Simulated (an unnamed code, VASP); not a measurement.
**TiSnTe3: VASP beside the unnamed code**

Contents of INCAR:

```
SYSTEM = TiSnTe3
ALGO     = Normal         ! electronic algorithm
EDIFF    = 1E-6           ! SCF threshold, eV
ENCUT    = 500            ! plane-wave cutoff, eV
GGA      = PE             ! functional
GGA_COMPAT= .FALSE.      
ISIF     = 2              ! what is computed and relaxed
ISMEAR   = 0              ! smearing method
ISPIN    = 2              ! spin polarisation
LASPH    = .TRUE.         ! aspherical terms in the spheres
LCHARG   = .FALSE.        ! write CHGCAR
LMAXMIX  = 4              ! l up to which the mixer works
LORBIT   = 11             ! projections on sites
LREAL    = .FALSE.        ! projectors in reciprocal space
LWAVE    = .FALSE.        ! write WAVECAR
MAGMOM   = 1 0 0 0 0      ! initial moments
NBANDS   = 34             ! bands
NELM     = 200            ! most SCF steps
PREC     = Accurate       ! precision mode
SIGMA    = 0.1            ! smearing width, eV
```

KPOINTS

```
k-points
0
G
  3 3 3
  0 0 0
```

The input POSCAR:

```
TiSnTe3
1.0
    3.5536406263      2.0516953722      3.5488123874
   -3.5536406263      2.0516953722      3.5488123874
    0.0000000000     -4.1033907443      3.5488123874
Ti Sn Te
1 1 3
Direct
    0.5000000000      0.5000000000      0.5000000000
    0.0000000000      0.0000000000      0.0000000000
    0.5000000000      0.5000000000      0.0000000000
    0.0000000000      0.5000000000      0.5000000000
    0.5000000000      0.0000000000      0.5000000000
```

Input for the unnamed code:

```yaml
crystal:
  lattice:
    - [3.5536406263, 2.0516953722, 3.5488123874]
    - [-3.5536406263, 2.0516953722, 3.5488123874]
    - [0.0, -4.1033907443, 3.5488123874]
  atoms:
    - { symbol: Ti, position: [0.5, 0.5, 0.5], spin: 1.0 }
    - { symbol: Sn, position: [0.0, 0.0, 0.0] }
    - { symbol: Te, position: [0.5, 0.5, 0.0] }
    - { symbol: Te, position: [0.0, 0.5, 0.5] }
    - { symbol: Te, position: [0.5, 0.0, 0.5] }
basis:
  ecutwfc: 420
kpoints:
  mp_grid: { grid: [3, 3, 3] }
hamiltonian:
  xc: pbe
scf:
  occupations: { method: gaussian, width: 0.1 }
  lower_state_search: "off"
output:
  forces: true
  stress: true
  eigenvalues: true
  populations: true
magnetization:
  spin_polarized: true
```

Alike in both runs: task single point; functional PBE; k mesh 3 × 3 × 3; occupations gaussian, width 0.1 eV; collinear spin.

```csv
,VASP,unnamed code
version,VASP 6.6.1,unnamed code
potentials or method,"VASP PAW PBE potentials, release 64 (Ti_sv, Sn_d, Te)","scalar-relativistic, plane waves, PAW"
plane-wave cutoff (eV),500,420
valence electrons in the cell,44,74
```

VASP gave:

```
gap on the k mesh at the Fermi level (eV)                     : none
pressure (GPa)                                                : 0.0
traceless stress, the component that is largest in VASP (GPa) : -0.10
net moment per atom (μB)                                      : 0.00
size of the moment on the site where the two differ most (μB) : 0.00
```

What did the unnamed code give for the same quantities?

gap on the k mesh at the Fermi level (eV): none; pressure (GPa): 0.0; traceless stress, the component that is largest in VASP (GPa): -0.12; net moment per atom (μB): 0.03; size of the moment on the site where the two differ most (μB): 0.05.

Site moments also hang on the region over which each program counts them. A gap of «none» marks a metal or a gap that the smearing closes. VASP's potentials hold 44 valence electrons a cell and the unnamed code's 74, so a difference there can come from the potentials and not from the codes.

The k mesh is coarse, so the values compare programs but aren't converged. Neither program's run includes spin-orbit coupling.

How long it took:

- unnamed code: 17 s of wall time on 1 thread of an Arm Neoverse V2, started by `dft run input.yaml --threads 1 --pin off --max-ram 2560MiB --backend cpu --events-out ev --progress --plain --runs-dir out`.

Each run was timed once on a host shared with other jobs, which can slow it. A time includes anything else that the run computed. The unnamed code was a development build. These times show the scale of the cost.
